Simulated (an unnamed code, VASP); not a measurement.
**GaAs: VASP beside the unnamed code**

```xyz
2
Lattice="4.3007 0.0000 0.0000 -2.1504 3.7245 0.0000 0.0000 0.0000 2.9408" Properties=species:S:1:pos:R:3 pbc="T T T"
Ga    0.0000    0.0000    2.5790
As    0.0000    0.0000    1.1282
```

Alike in both runs: task relaxation of cell and atoms; functional PBE; k mesh 6 × 6 × 6; occupations gaussian, width 0.1 eV; no spin polarisation.

```csv
,VASP,unnamed code
version,VASP 6.6.1,unnamed code
potentials or method,"VASP PAW PBE potentials, release 64 (Ga_d, As), cutoff 600 eV","scalar-relativistic, plane waves, PAW"
valence electrons in the cell,18,28
```

```csv
,VASP,unnamed code,unnamed code less VASP
"gap on the k mesh at the Fermi level, each at its own relaxed structure (eV)",none,none,-
relaxed volume (Å³/atom),19.18,19.56,+0.376
relaxed length of the cell vector where the two differ most in proportion (Å),5.137,5.250,+0.1136
```

A gap of «none» marks a metal or a gap that the smearing closes. VASP's potentials hold 18 valence electrons a cell and the unnamed code's 28, so a difference there can come from the potentials and not from the codes.

Noted on VASP's run: the volume moved by over 15 %.

How long it took:

|  | VASP | unnamed code |
| --- | --- | --- |
| wall time | not given | 89 s |
| run on | 1 core | 1 thread |
| processor | Intel Xeon 8259CL | Arm Neoverse V2 |
| launch command | `mpirun -np 1 vasp_std > vasp.out` | `dft run input.yaml --threads 1 --pin off --max-ram 2560MiB --backend cpu --events-out ev --progress --plain --runs-dir out` |

Each time is that of a single run on a host shared with other jobs, which can slow it. The unnamed code's time covers its whole relaxation, of 25 steps. The unnamed code was a development build. These times show the scale of the cost.
